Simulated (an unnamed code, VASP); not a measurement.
## Hf2Si3: VASP beside the unnamed code

File INCAR:

```
PREC = Accurate ; ENCUT = 600
EDIFF = 1E-6 ; ISMEAR = 0
SIGMA = 0.1 ; LREAL = False
LASPH = True ; NELM = 100
ALGO = Normal ; ISIF = 3
LWAVE = False ; LCHARG = False
GGA = PE ; IBRION = 2
NSW = 90 ; EDIFFG = -0.04
```

File KPOINTS:

```
regular mesh
0
Gamma
  4 4 4
```

The input POSCAR:

```
Hf2Si3
1.0
    2.6596228400     -2.6696278400      0.0000000000
    2.6596228400      2.6696278400      0.0000000000
    0.0000000000      0.0000000000      5.8954621500
Hf Si
2 3
Direct
    0.0000000000      0.5000000000      0.0000000000
    0.5000000000      0.0000000000      0.0000000000
    0.0000000000      0.0000000000      0.1823183500
    0.0000000000      0.0000000000      0.8176816500
    0.5000000000      0.5000000000      0.5000000000
```

Input for the unnamed code:

```yaml
crystal:
  lattice:
    - [2.65962284, -2.66962784, 0.0]
    - [2.65962284, 2.66962784, 0.0]
    - [0.0, 0.0, 5.89546215]
  atoms:
    - { symbol: Hf, position: [0.0, 0.5, 0.0] }
    - { symbol: Hf, position: [0.5, 0.0, 0.0] }
    - { symbol: Si, position: [0.0, 0.0, 0.18231835] }
    - { symbol: Si, position: [0.0, 0.0, 0.81768165] }
    - { symbol: Si, position: [0.5, 0.5, 0.5] }
basis:
  ecutwfc: 420
kpoints:
  mp_grid: { grid: [4, 4, 4] }
hamiltonian:
  xc: pbe
scf:
  occupations: { method: gaussian, width: 0.1 }
  lower_state_search: "off"
output:
  forces: true
  stress: true
  eigenvalues: true
relax:
  adjacent_minimum: "off"
  f_tol: 0.04
  max_steps: 70
  cell: { stress_tol: 0.4 }
```

Alike in both runs: task relaxation of cell and atoms; functional PBE; k mesh 4 × 4 × 4; occupations gaussian, width 0.1 eV; no spin polarisation.

|  | VASP | unnamed code |
| --- | --- | --- |
| version | VASP 6.6.1 | unnamed code |
| potentials or method | VASP PAW PBE potentials, release 64 (Hf_pv, Si), cutoff 600 eV | scalar-relativistic, plane waves, PAW |
| valence electrons in the cell | 32 | 64 |

```csv
,VASP,unnamed code,unnamed code less VASP
"gap on the k mesh at the Fermi level, each at its own relaxed structure (eV)",none,none,-
relaxed volume (Å³/atom),20.22,20.20,-0.012
relaxed length of the cell vector where the two differ most in proportion (Å),5.504,5.514,+0.0096
```

A gap of «none» marks a metal or a gap that the smearing closes. VASP's potentials hold 32 valence electrons a cell and the unnamed code's 64, so a difference there can come from the potentials and not from the codes.

The k mesh is coarse, so the values compare programs but aren't converged. Neither program's run includes spin-orbit coupling. Noted on VASP's run: the volume moved by over 15 %.

How long it took:

- unnamed code: 20 s of wall time on 1 thread of an AMD EPYC 9R45 (Zen 5), started by `dft run input.yaml --threads 1 --pin off --max-ram 2560MiB --backend cpu --events-out ev --progress --plain --runs-dir out`.

Each run was timed once on a host shared with other jobs, which can slow it. The unnamed code's time covers its whole relaxation, of 9 steps. The unnamed code was a development build.
